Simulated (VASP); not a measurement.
TmI4:

```
Tm I
1.0
     0.00000    5.73819    6.44649
     3.02132    0.00000    6.44649
     3.02132    5.73819    0.00000
Tm I
1 4
Direct
  0.00000 0.00000 0.00000
  0.67969 0.90649 0.09351
  0.32031 0.09351 0.90649
  0.90649 0.67969 0.32031
  0.09351 0.32031 0.67969
```

The cell was generated, and may not be a known phase.

* Program: VASP 6.6.1
* Task: relaxation of cell and atoms
* Functional: PBE
* Potentials or basis: VASP PAW PBE potentials, release 64 (Tm_3, I), 4f in core
* Cutoff: 500 eV
* k mesh: 3 × 3 × 3
* Occupations: gaussian, width 0.2 eV
* Spin: no spin polarisation

At the start: pressure 11.0 GPa; volume 44.70 Å³/atom.

Task: How do energy, volume and symmetry change on relaxing?

Result: Over 17 steps the energy falls by 1307.3 meV/atom and the volume is 77.06 Å³/atom (+72.4 %); space group Fmmm (No. 69, to 0.1 Å) before and after.

Step by step:
```tsv
step	energy change (eV)	largest force (eV/Å)	pressure (GPa)	volume (Å³)
1	0.0000	5.2171	10.98	223.52
2	-4.6098	1.5611	-2.31	333.21
3	-4.7058	1.5129	-1.31	303.84
4	-4.7155	1.5284	-1.66	311.76
5	-6.1767	0.6413	-0.30	299.64
6	-6.3569	0.0759	0.79	293.36
7	-6.3587	0.0890	1.03	292.15
8	-6.4384	0.1663	0.27	307.87
9	-6.4536	0.3545	-0.35	324.50
10	-6.4553	0.3083	-0.21	320.44
11	-6.4887	0.1694	0.03	326.41
12	-6.4982	0.1231	0.29	331.75
13	-6.5132	0.1164	0.04	345.03
14	-6.5173	0.1580	-0.14	357.42
15	-6.5271	0.0951	-0.03	366.28
16	-6.5313	0.0903	0.10	375.79
17	-6.5366	0.0624	0.00	385.28
```

Final structure:
```
CELL_PARAMETERS angstrom
0.00000 8.26048 5.22559
4.46274 0.00000 5.22559
4.46274 8.26048 0.00000
ATOMIC_POSITIONS crystal
Tm 0.00000 0.00000 0.00000
I 0.68401 0.93262 0.06738
I 0.31599 0.06738 0.93262
I 0.93262 0.68401 0.31599
I 0.06738 0.31599 0.68401
```

Caveat: the k points lie up to 0.33 Å⁻¹ apart in the final cell, too coarse for converged energies and pressures of a metal; the volume moved by over 15 % at a fixed basis, so the end points are rough; an odd number of electrons without spin polarisation forces a metal; a magnetic or distorted state may lie lower; the run has no spin polarisation; the relaxation stopped at a loose force limit of 0.08 eV/Å, so its end isn't a converged minimum.

The PBE cell relaxation behind this (5 atoms in its input) took 8.9 min on one MPI rank of AMD EPYC 9R45 (Zen 5). Command: `mpirun -np 1 vasp_std > vasp.out`. The host was shared with other jobs.
